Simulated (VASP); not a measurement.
A run of VASP 6.6.1:

The input INCAR:

```
SYSTEM = ZrAl14N16
ALGO = Normal
EDIFF = 1E-6
ENCUT = 520
GGA = PE
GGA_COMPAT = .FALSE.
ISIF = 2
ISMEAR = -1
LASPH = .TRUE.
LCHARG = .TRUE.
LELF = .TRUE.
LREAL = Auto
LVHAR = .TRUE.
LWAVE = .FALSE.
NBANDS = 88
NELECT = 136.0
NELM = 120
PREC = Accurate
SIGMA = 0.01
```

The input KPOINTS:

```
k-points
0
G
  1 1 1
  0 0 0
```

The input POSCAR:

```
ZrAl14N16
1.0
    6.2595139100      0.0000000600      0.0000000000
   -3.1297570100      5.4208980300      0.0000000000
    0.0000000000      0.0000000000     10.0348065900
Zr N Al
1 16 14
Direct
    0.2342694217      0.2211279348      0.3334795713
    0.3824693556      0.1197419641      0.4759360290
    0.1313026000      0.3724325713      0.1654058785
    0.3339025486      0.1684576937      0.9427709359
    0.1718483918      0.3323521268      0.7538326655
    0.3552858970      0.6450676547      0.4158006398
    0.1498146186      0.8622735505      0.2050694233
    0.3353802467      0.6931797940      0.9460391603
    0.1683641963      0.8197709983      0.6927830584
    0.8656056078      0.1485205853      0.4115105720
    0.6446935351      0.3521484726      0.1992031418
    0.8106652510      0.1672182259      0.9468214374
    0.6846884119      0.3353863048      0.6919684936
    0.8473861313      0.6558503645      0.4495027343
    0.6580060596      0.8403956199      0.1843777439
    0.8284390810      0.6749584534      0.9409675130
    0.6697423696      0.8353053193      0.6848076182
    0.3409519942      0.1625064657      0.7441211680
    0.1603154982      0.3439443022      0.9742531570
    0.3213233821      0.6930196731      0.2347191228
    0.1844496381      0.7903786356      0.5011670085
    0.3386587598      0.6690874758      0.7567997382
    0.1627623710      0.8511054745      1.0080797183
    0.8042598768      0.1795289169      0.2287735174
    0.7099673320      0.3196514577      0.4988945183
    0.8351178801      0.1652735294      0.7571063709
    0.6517663324      0.3404083513      1.0068739152
    0.8207637453      0.6728219071      0.2502188734
    0.6754570122      0.8234641077      0.4893656849
    0.8379762652      0.6661824166      0.7461664490
    0.6607017427      0.8406833951      0.9986709669
```

Potentials or basis: VASP PAW PBE potentials, release 64 (Zr_sv, N, Al).

The run is started by

```sh
$ cat potpaw_PBE.64/Zr_sv/POTCAR potpaw_PBE.64/N/POTCAR potpaw_PBE.64/Al/POTCAR > POTCAR
$ mpirun -np 1 vasp_gam > vasp.out
```

Hardware: 1 thread of Intel Xeon 8481C, with other jobs on the host.

**Question.** Estimate the wall time of this run.

**Answer.** Wall time 84 s on 1 thread of Intel Xeon 8481C, with other jobs on the host, peak memory 0.42 GiB. Counts: scf iterations 16, k points 1.
